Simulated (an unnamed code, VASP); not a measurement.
## CdSe in VASP and in the unnamed code

```
CELL_PARAMETERS angstrom
-0.11356 3.25334 3.09841
3.09841 -0.11356 3.09841
2.98486 3.13978 0.00000
ATOMIC_POSITIONS crystal
Cd 0.00000 0.00000 0.00000
Se 0.75000 0.75000 0.75000
```

Change from the starting cell: engineering shear strain xz -0.0733, normal strain along z +0.0500.

Alike in both runs: task single point; functional PBE; k mesh 10 × 10 × 10; occupations gaussian, width 0.05 eV; no spin polarisation.

|  | VASP | unnamed code |
| --- | --- | --- |
| version | VASP 6.6.1 | unnamed code |
| potentials or method | VASP PAW PBE potentials, release 64 (Cd, Se) | scalar-relativistic, plane waves, PAW |
| plane-wave cutoff (eV) | 520 | 420 |
| valence electrons in the cell | 18 | 36 |

The unnamed code gave:

* gap on the k mesh at the Fermi level (eV): 0.36
* least direct gap on the mesh (eV): 0.36
* pressure (GPa): -1.7
* traceless stress, the component that is largest in VASP (GPa): 2.17
* rms of the force components (eV/Å): 0.142

**Question.** Which values does VASP return?

**Answer.** gap on the k mesh at the Fermi level (eV): 0.36; least direct gap on the mesh (eV): 0.36; pressure (GPa): -1.5; traceless stress, the component that is largest in VASP (GPa): 2.22; rms of the force components (eV/Å): 0.150.

Atom by atom the forces differ by 0.008 eV/Å (rms over components). With one functional, cell and mesh, what is left measures potentials, basis and numerics. VASP's potentials hold 18 valence electrons a cell and the unnamed code's 36, so a difference there can come from the potentials and not from the codes.

Time and hardware:

|  | VASP | unnamed code |
| --- | --- | --- |
| wall time | not given | 12 s |
| run on | 1 core | 1 thread |
| processor | AMD EPYC 9R45 (Zen 5) | Intel Xeon 6975P-C (Granite Rapids) |
| launch command | `mpirun -np 1 vasp_std > vasp.out` | `dft run input.yaml --threads 1 --pin off --max-ram 2048MiB --backend cpu --events-out ev --progress --plain --runs-dir out` |

Each time is that of a single run on a host shared with other jobs, which can slow it. A run may also have computed things that aren't shown. The unnamed code was a development build.
